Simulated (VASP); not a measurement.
Input of a VASP 6.6.1 run:

INCAR

```
PREC = Accurate
ENCUT = 600
EDIFF = 1E-6
ISMEAR = 0
SIGMA = 0.1
LREAL = False
LASPH = True
NELM = 80
ALGO = Normal
ISIF = 3
LWAVE = False
LCHARG = False
GGA = PE
IBRION = 2
NSW = 100
EDIFFG = -0.01
```

File KPOINTS:

```
Automatic mesh
0
Gamma
  10 10 10
```

POSCAR

```
Al2BC3
1.0
    4.1588534016      0.0000000000      0.0000000000
    0.0000000000      4.1588534016      0.0000000000
    0.0000000000      0.0000000000      4.1734671542
Al B C
2 1 3
Direct
    0.0000000000      0.0000000000      0.0000000000
    0.5000000000      0.5000000000      0.0000000000
    0.0000000000      0.0000000000      0.5000000000
    0.5000000000      0.0000000000      0.0000000000
    0.0000000000      0.5000000000      0.0000000000
    0.5000000000      0.5000000000      0.5000000000
```

Potentials or basis: VASP PAW PBE potentials, release 64 (Al, B, C).

Run with:

```console
$ cat potpaw_PBE.64/Al/POTCAR potpaw_PBE.64/B/POTCAR potpaw_PBE.64/C/POTCAR > POTCAR
$ mpirun -np 1 vasp_std > vasp.out
```

What does it give for the band gap on the k mesh?

Zero (an odd number of electrons rules out a gap without spin polarisation).

Predict the relaxed cell.

a = 4.146 Å, b = 4.146 Å, c = 4.187 Å, α = 90.00°, β = 90.00°, γ = 90.00°.

What does it give for the relaxed volume?

11.99 Å³/atom.

What does it give for the space group after relaxing (to 0.1 Å)?

P4/mmm (No. 123).

The path:
```
step  energy change (eV)  largest force (eV/Å)  pressure (GPa)  volume (Å³)
   1              0.0000                0.0000           -0.37        72.18
   2             -0.0016                0.0000            0.09        71.90
   3             -0.0016                0.0000            0.14        71.87
   4             -0.0016                0.0000           -0.03        71.97
```

Caveat: an odd number of electrons without spin polarisation forces a metal; a magnetic or distorted state may lie lower.

Time and hardware: the PBE cell relaxation behind this (6 atoms in its input) took 5.3 min on one MPI rank of Intel Xeon 8481C. The host was shared with other jobs.
